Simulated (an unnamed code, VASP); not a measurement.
## One calculation of WS2, two programs

Contents of POSCAR:

```
WS2
1.0
    3.1803124565      0.0000000000      0.0000000000
   -1.5901562283      2.7542313793      0.0000000000
    0.0000000000      0.0000000000     30.8325707176
W S
1 2
Direct
    0.3333333333      0.6666666667      0.2918991116
    0.6666666667      0.3333333333      0.3424814063
    0.6666666667      0.3333333333      0.2413168168
```

INCAR.step1

```
SYSTEM = WS2
PREC = Accurate ; ENCUT = 520
ISMEAR = 0 ; SIGMA = 0.01
LREAL = .FALSE. ; LASPH = .TRUE.
NELM = 80 ; LDIPOL = .TRUE.
IDIPOL = 3 ; DIPOL = 0.5 0.5 0.292
NBANDS = 20 ; GGA = PE
ALGO = Normal ; EDIFF = 1E-4
LWAVE = .TRUE. ; LCHARG = .FALSE.
```

The input INCAR.step2:

```
SYSTEM = WS2
PREC = Accurate ; ENCUT = 520
EDIFF = 1E-6 ; ISMEAR = 0
SIGMA = 0.01 ; LREAL = .FALSE.
LASPH = .TRUE. ; NELM = 80
ALGO = Normal ; ISIF = 2
LWAVE = .FALSE. ; LCHARG = .FALSE.
LDIPOL = .TRUE. ; IDIPOL = 3
DIPOL = 0.5 0.5 0.292 ; METAGGA = R2SCAN
LMIXTAU = .TRUE. ; NBANDS = 20
ISTART = 1
```

KPOINTS

```
Automatic mesh
0
G
  12 12 1
  0 0 0
```

Input for the unnamed code:

```yaml
crystal:
  lattice:
    - [3.1803124565, 0.0, 0.0]
    - [-1.5901562283, 2.7542313793, 0.0]
    - [0.0, 0.0, 30.8325707176]
  atoms:
    - { symbol: W, position: [0.3333333333, 0.6666666667, 0.2918991116] }
    - { symbol: S, position: [0.6666666667, 0.3333333333, 0.3424814063] }
    - { symbol: S, position: [0.6666666667, 0.3333333333, 0.2413168168] }
  periodic: [true, true, false]
kpoints:
  mp_grid: { grid: [12, 12, 1] }
  band_path:
    path: [[0.0, 0.0, 0.0], [0.5, 0.0, 0.0], [0.3333333333, 0.3333333333, 0.0]]
    npoints: 1
hamiltonian:
  xc: r2scan
scf:
  occupations: { method: fixed }
  n_extra_bands: 4
output:
  forces: true
  stress: true
  eigenvalues: true
```

Alike in both runs: task single point; functional r2SCAN; k mesh 12 × 12 × 1; no spin polarisation.

|  | VASP | unnamed code |
| --- | --- | --- |
| version | VASP 6.6.1 | unnamed code |
| potentials or method | VASP PAW PBE potentials, release 64 (W_sv, S) | plane waves, PAW |
| plane-wave cutoff (eV) | 520 | 500 |
| occupations | gaussian, width 0.01 eV | fixed |
| valence electrons in the cell | 26 | 26 |

```tsv
	VASP	unnamed code	unnamed code less VASP
gap on the k mesh at the Fermi level (eV)	1.92	1.90	-0.015
rms of the force components (eV/Å)	0.008	0.002	-0.0060
```

VASP's potentials were made for PBE, not for r2SCAN. Atom by atom the forces differ by 0.010 eV/Å (rms over components).

Spin-orbit coupling is off throughout.

Cost of the runs:

|  | unnamed code | VASP |
| --- | --- | --- |
| wall time | 8.8 s | not given |
| run on | 4 threads | 1 core |
| processor | Arm Neoverse V2 | Intel Xeon Platinum 8559C (Emerald Rapids) |
| launch command | `dft run input.yaml --threads 4 --pin off --max-ram 5529MiB --backend cpu --events-out ev --progress --plain --runs-dir out` | `mpirun -np 1 vasp_std > vasp.out` |

Each time is that of a single run on a host shared with other jobs, which can slow it. A run may also have computed things that aren't shown. The unnamed code was a development build.
